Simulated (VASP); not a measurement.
# Rh (Cm) in VASP: single point with LDA

Aim: the single point of Rh with LDA.

All numbers are computed with VASP 6.6.1; they aren't measurements. Logs are shortened: lines on timing, memory, paths and dates and some standing lists are left out, and cuts for length are marked.

**1. The cell of the first run**

The structure is monoclinic, space group Cm (No. 8). Conventional cell: a = 4.603 Å, b = 2.657 Å, c = 17.351 Å, α = 90.00°, β = 92.53°, γ = 90.00°. Rh (site symmetry m) has 12 Rh at 2.65 to 2.66 Å within 3.5 Å. Rh (site symmetry m) has 13 Rh at 2.54 to 3.16 Å within 3.4 Å. Within 3.5 Å of Rh (site symmetry m) lie 12 Rh at 2.65 to 2.66 Å. Rh (site symmetry m) has 12 Rh at 2.65 to 2.66 Å within 3.5 Å. Rh (site symmetry m) has 12 Rh at 2.65 to 2.66 Å within 3.5 Å. Within 3.5 Å of Rh (site symmetry m) lie 12 Rh at 2.65 to 2.66 Å. Within 3.4 Å of Rh (site symmetry m) lie 13 Rh at 2.54 to 3.16 Å. Within 3.5 Å of Rh (site symmetry m) lie 12 Rh at 2.65 to 2.66 Å.

**2. Single point, LDA (the part above a cut slid along it)**

Input file INCAR:

```
PREC     = Accurate       # precision mode
ENCUT    = 520            # plane-wave cutoff, eV
EDIFF    = 1E-6           # SCF threshold, eV
ISMEAR   = 0              # smearing method
SIGMA    = 0.15           # smearing width, eV
LREAL    = False          # projectors in reciprocal space
LASPH    = True           # aspherical terms in the spheres
NELM     = 100            # most SCF steps
ALGO     = Fast           # electronic algorithm
ISIF     = 2              # what is computed and relaxed
LWAVE    = False          # write WAVECAR
LCHARG   = True           # write CHGCAR
LVHAR    = True         
NBANDS   = 70             # bands
KPAR     = 4
```

Input file KPOINTS:

```
regular mesh
0
Gamma
  17 17 3
```

Input file POSCAR:

```
Rh
1.0
   -2.6572578341      0.0000000000      0.0000000000
   -1.3286289171     -2.3012527888      0.0000000000
   -0.6643144585     -0.3835421315     17.3337628740
Rh
8
Direct
    0.9062500000      0.9062500000      0.5625000000
    0.9895833333      0.9895833333      0.0625000000
    0.2187500000      0.2187500000      0.6875000000
    0.3020833333      0.3020833333      0.1875000000
    0.8645833333      0.8645833333      0.8125000000
    0.9479166667      0.9479166667      0.3125000000
    0.5104166667      0.5104166667      0.9375000000
    0.5937500000      0.5937500000      0.4375000000
```

Potentials or basis: VASP PAW LDA potentials, release 64 (Rh_pv).

Run with:

```sh
> cat potpaw_LDA.64/Rh_pv/POTCAR > POTCAR
> mpirun -np 4 vasp_std > vasp.out
```

OUTCAR:

```text
PREC = Accurate
   ENCUT = 520
   EDIFF = 1E-6
   ISMEAR = 0
   LREAL = False
   LASPH = True
   NELM = 100
   ISIF = 2

 ion  position               nearest neighbor table
   1  0.906  0.906  0.562-   8 2.65   3 2.65   8 2.65   3 2.65   3 2.65   8 2.65
   2  0.990  0.990  0.062-   7 2.54   7 2.54   4 2.65   4 2.65   4 2.65   7 3.16   7 3.16
   3  0.219  0.219  0.688-   5 2.65   5 2.65   1 2.65   1 2.65   1 2.65   5 2.65
   4  0.302  0.302  0.188-   6 2.65   2 2.65   2 2.65   2 2.65   6 2.65   6 2.65
   5  0.865  0.865  0.812-   7 2.65   3 2.65   3 2.65   7 2.65   3 2.65   7 2.65
   6  0.948  0.948  0.312-   4 2.65   8 2.65   8 2.65   4 2.65   8 2.65   4 2.65
   7  0.510  0.510  0.938-   2 2.54   2 2.54   5 2.65   5 2.65   5 2.65   2 3.16   2 3.16
   8  0.594  0.594  0.438-   6 2.65   6 2.65   1 2.65   1 2.65   1 2.65   6 2.65

  LATTYP: Found a base centered monoclinic cell.
 ALAT       =     4.6025055775
 B/A-ratio  =     0.5773502692
 C/A-ratio  =     3.7698439389
 COS(beta)  =    -0.0442104950

  Lattice vectors:

 A1 = (   2.6572578341,   0.0000000000,   0.0000000000)
 A2 = (   1.3286289171,   2.3012527888,   0.0000000000)
 A3 = (  -0.6643144585,  -0.3835421315,  17.3337628740)

Analysis of symmetry for initial positions (statically):
=====================================================================
 Subroutine PRICEL returns:
 Original cell was already a primitive cell.

 Routine SETGRP: Setting up the symmetry group for a
 base centered monoclinic supercell.

 Subroutine GETGRP returns: Found  2 space group operations
 (whereof  2 operations were pure point group operations)
 out of a pool of  4 trial point group operations.

The static configuration has the point symmetry C_1h.

Analysis of symmetry for dynamics (positions and initial velocities):
=====================================================================
 Subroutine PRICEL returns:
 Original cell was already a primitive cell.

 Routine SETGRP: Setting up the symmetry group for a
 base centered monoclinic supercell.

 Subroutine GETGRP returns: Found  2 space group operations
 (whereof  2 operations were pure point group operations)
 out of a pool of  4 trial point group operations.

The dynamic configuration has the point symmetry C_1h.

 Subroutine INISYM returns: Found  2 space group operations
 (whereof  2 operations are pure point group operations),
 and found     1 'primitive' translations

----------------------------------------------------------------------------------------

                                     Primitive cell

  volume of cell :     105.9963

  direct lattice vectors                    reciprocal lattice vectors
    -2.657257834  0.000000000  0.000000000    -0.376327802  0.217272958 -0.009615146
    -1.328628917 -2.301252789  0.000000000     0.000000000 -0.434545916 -0.009615146
    -0.664314459 -0.383542131 17.333762874     0.000000000  0.000000000  0.057690878

  length of vectors
     2.657257834  2.657257834 17.350727755     0.434652279  0.434652279  0.057690878

  position of ions in fractional coordinates (direct lattice)
     0.906250000  0.906250000  0.562500000
     0.989583333  0.989583333  0.062500000
     0.218750000  0.218750000  0.687500000
     0.302083333  0.302083333  0.187500000
     0.864583333  0.864583333  0.812500000
     0.947916667  0.947916667  0.312500000
     0.510416667  0.510416667  0.937500000
     0.593750000  0.593750000  0.437500000

  ion indices of the primitive-cell ions
   primitive index   ion index
                 1           1
                 2           2
                 3           3
                 4           4
                 5           5
                 6           6
                 7           7
                 8           8

----------------------------------------------------------------------------------------

 KPOINTS: regular mesh

Automatic generation of k-mesh.
 Grid dimensions read from file:
 generate k-points for:   17   17    3

 Generating k-lattice:

  Cartesian coordinates                     Fractional coordinates (reciprocal lattice)
    -0.022136930  0.012780762 -0.000565597     0.058823529  0.000000000  0.000000000
     0.000000000 -0.025561524 -0.000565597     0.000000000  0.058823529  0.000000000
     0.000000000  0.000000000  0.019230293     0.000000000  0.000000000  0.333333333

  Length of vectors
     0.025567781  0.025567781  0.019230293

  Shift w.r.t. Gamma in fractional coordinates (k-lattice)
     0.000000000  0.000000000  0.000000000

 Subroutine IBZKPT returns following result:
 ===========================================

 Found    234 irreducible k-points:

 Following reciprocal coordinates:
            Coordinates               Weight
  0.000000  0.000000  0.000000      1.000000
  0.058824  0.000000  0.000000      4.000000
  0.117647  0.000000  0.000000      4.000000
  0.176471  0.000000  0.000000      4.000000
  0.235294  0.000000  0.000000      4.000000
  0.294118  0.000000  0.000000      4.000000
[... 16 lines left out ...]
 -0.176471  0.058824 -0.000000      4.000000
 -0.117647  0.058824 -0.000000      4.000000
 [... further k-points ...]
   k-points           NKPTS =    234   k-points in BZ     NKDIM =    234   number of bands    NBANDS=     70
   number of dos      NEDOS =    301   number of ions     NIONS =      8
   total plane-waves  NPLWV =  56000
   dimension x,y,z NGX =    20 NGY =   20 NGZ =  140
   dimension x,y,z NGXF=    40 NGYF=   40 NGZF=  280
   ions per type =               8
   NGX,Y,Z   is equivalent  to a cutoff of  12.51, 12.51, 13.41 a.u.
   NGXF,Y,Z  is equivalent  to a cutoff of  25.03, 25.03, 26.83 a.u.
 SYSTEM =  unknown system
   PREC   = accura    normal or accurate (medium, high low for compatibility)
   ISTART =      0    job   : 0-new  1-cont  2-samecut
   ICHARG =      2    charge: 1-file 2-atom 10-const
   ISPIN  =      1    spin polarized calculation?
   LNONCOLLINEAR =      F non collinear calculations
   LSORBIT =      F    spin-orbit coupling
   LASPH  =      T    aspherical Exc in radial PAW
   ENCUT  =  520.0 eV  38.22 Ry    6.18 a.u.   4.94  4.94 32.26*2*pi/ulx,y,z
   NELM   =    100;   NELMIN=  2; NELMDL= -5     # of ELM steps
   EDIFF  = 0.1E-05   stopping-criterion for ELM
   LREAL  =      F    real-space projection
   EDIFFG = 0.1E-04   stopping-criterion for IOM
   NSW    =      0    number of steps for IOM
   IBRION =     -1    ionic relax: 0-MD 1-quasi-New 2-CG
   NFREE  =      0    steps in history (QN), initial steepest desc. (CG)
   ISIF   =      2    stress and relaxation
   ISYM   =      2    0-nonsym 1-usesym 2-fastsym
   POTIM  = 0.5000    time-step for ionic-motion
   TEBEG  =    0.0;   TEEND  =   0.0 temperature during run
   PSTRESS=    0.0 pullay stress
   NELECT =     120.0000    total number of electrons
   NUPDOWN=      -1.0000    fix difference up-down
   EMIN   =  10.00;   EMAX   =-10.00  energy-range for DOS
   EFERMI =   0.00;   METHOD = LEGACY
   ISMEAR =     0;   SIGMA  =   0.15  broadening in eV -4-tet -1-fermi 0-gaus
   EFERMI_NEDOS =   21; number of points for ismear=-14 and -15
   IALGO  =     68    algorithm
   IMIX   =      4    mixing-type and parameters
     AMIX     =   0.40;   BMIX     =  1.00
     AMIX_MAG =   1.60;   BMIX_MAG =  1.00
  volume/ion in A,a.u.               =      13.25        89.41
  Fermi-wavevector in a.u.,A,eV,Ry     =   1.706233  3.224312 39.609694  2.911230
  Thomas-Fermi vector in A             =   2.785307
   LORBIT       =      0    0 simple, 1 ext, 2 COOP (PROOUT), +10 PAW based schemes
   GGA     = CA    functional components
   LHFCALC =     F    Hartree Fock is set to
   AEXX    =    0.0000 exact exchange contribution
   IVDW    =     0    specifies the selected vdW correction
   LEPSILON=     F    determine dielectric tensor
   LRPA    =     F    only Hartree local field effects (RPA)
 non-spin polarized calculation
 RMM-DIIS sequential band-by-band and
 Gauss-broadening in eV      SIGMA  =   0.15
  energy-cutoff  :      520.00
  volume of cell :      106.00
 maximum number of plane-waves:      2907
   NGX =  9   NGY =  9   NGZ = 65

 number of electron     120.0000012 magnetization

 Free energy of the ion-electron system (eV)
  ---------------------------------------------------
  ext. energy  EPLUGINS =         0.00000000
  ---------------------------------------------------
  free energy    TOTEN  =       -69.15452330 eV

  energy without entropy =      -69.03416901  energy(sigma->0) =      -69.09434616

 E-fermi :  12.4309     XC(G=0): -14.5855

 val. band max:       12.4281303545   @ k =  -0.4118   0.2353   0.3333
 cond. band min:      12.4311327705   @ k =  -0.4706  -0.4706   0.3333
 fundamental gap:      0.0030024160
 Fermi energy:        12.4309255156

 k-point     1 :       0.0000    0.0000    0.0000
  band No.  band energies     occupation
      1     -34.6709      2.00000
      2     -34.5507      2.00000
      3     -34.5449      2.00000
      4     -34.2541      2.00000
      5     -34.2390      2.00000
      6     -33.9568      2.00000
[... 62 lines left out ...]
     69      12.7055      0.00963
     70      13.0793      0.00000

 k-point     2 :       0.0588    0.0000    0.0000
  band No.  band energies     occupation
      1     -34.6615      2.00000
      2     -34.5456      2.00000
      3     -34.5381      2.00000
      4     -34.2572      2.00000
      5     -34.2418      2.00000
      6     -33.9744      2.00000
[... 62 lines left out ...]
     69      12.8109      0.00034
     70      13.0794      0.00000

 k-point     3 :       0.1176    0.0000    0.0000
  band No.  band energies     occupation
      1     -34.6339      2.00000
      2     -34.5307      2.00000
      3     -34.5196      2.00000
      4     -34.2693      2.00000
      5     -34.2539      2.00000
      6     -34.0305      2.00000
[... 1522 lines left out ...]
     69      13.2481      0.00000
     70      15.5477      0.00000

 k-point    24 :      -0.1176    0.0588   -0.0000
  band No.  band energies     occupation
      1     -34.6063      2.00000
      2     -34.5162      2.00000
      3     -34.5042      2.00000
      4     -34.2843      2.00000
      5     -34.2778      2.00000
      6     -34.0883      2.00000
[... 62 lines left out ...]
     69      13.0027      0.00000
     70      14.6413      0.00000

 [... further k-points ...]

------------------------ aborting loop because EDIFF is reached ----------------------------------------

  FORCE on cell =-STRESS in cart. coord.  units (eV):
  Direction    XX          YY          ZZ          XY          YZ          ZX
  --------------------------------------------------------------------------------------
  -------------------------------------------------------------------------------------
  Total        0.5596136      0.7865040      2.2015204     -0.1964928      0.0216627      0.0375209
  in kB        8.4587850     11.8883242     33.2768659     -2.9700681      0.3274401      0.5671441
  external PRESSURE =      17.8746583 kB  Pullay stress =       0.0000000 kB

 VOLUME and BASIS-vectors are now :
 -----------------------------------------------------------------------------
  energy-cutoff  :      520.00
  volume of cell :      106.00
      direct lattice vectors                 reciprocal lattice vectors
    -2.657257834  0.000000000  0.000000000    -0.376327802  0.217272958 -0.009615146
    -1.328628917 -2.301252789  0.000000000     0.000000000 -0.434545916 -0.009615146
    -0.664314459 -0.383542131 17.333762874     0.000000000  0.000000000  0.057690878

 POSITION                                       TOTAL-FORCE (eV/Angst)
 -----------------------------------------------------------------------------------
     -3.98589     -2.30125      9.75024         0.015531      0.008967      0.009139
     -3.98589     -2.30125      1.08336        -0.109940     -0.063474      0.688982
     -1.32863     -0.76708     11.91696         0.038480      0.022216     -0.012785
     -1.32863     -0.76708      3.25008         0.105532      0.060929      0.113864
     -3.98589     -2.30125     14.08368         0.076149      0.043965      0.051714
     -3.98589     -2.30125      5.41680        -0.009241     -0.005335     -0.054908
     -2.65726     -1.53417     16.25040        -0.127055     -0.073355     -0.788484
     -2.65726     -1.53417      7.58352         0.010542      0.006087     -0.007521
 -----------------------------------------------------------------------------------
    total drift:                               -0.000047     -0.000027      0.000025

  FREE ENERGIE OF THE ION-ELECTRON SYSTEM (eV)
  ---------------------------------------------------
  free  energy   TOTEN  =       -69.1545233009 eV

  energy  without entropy=      -69.0341690131  energy(sigma->0) =      -69.09434616
```

Wall time 25 min (4 MPI ranks of Oxide Virtual Turin-like, shared host); peak memory 1 GiB.

Results:

| Quantity | Value |
| --- | --- |
| Free energy | -69.1545 eV |
| Pressure | 1.8 GPa |
| Largest force | 0.802 eV/Å |
| Band gap on the k mesh | zero (bands 60 and 61 overlap by 2.03 eV) |

Forces in eV/Å, atoms in the order of the input:
```
Rh   0.016  0.009  0.009
Rh  -0.110 -0.063  0.689
Rh   0.038  0.022 -0.013
Rh   0.106  0.061  0.114
Rh   0.076  0.044  0.052
Rh  -0.009 -0.005 -0.055
Rh  -0.127 -0.073 -0.788
Rh   0.011  0.006 -0.008
```

Levels at points of the mesh, in eV from the Fermi level:
| k point | band 55 | band 56 | band 57 | band 58 | band 59 | band 60 | band 61 | band 62 | band 63 | band 64 |
| --- | --- | --- | --- | --- | --- | --- | --- | --- | --- | --- |
| (0.00, 0.00, 0.00) | -1.47 | -1.39 | -1.35 | -1.22 | -1.21 | -1.18 | -1.04 | -0.89 | -0.87 | -0.43 |

Caveat: the cell differs from its parent crystal (the part above a cut slid along it).
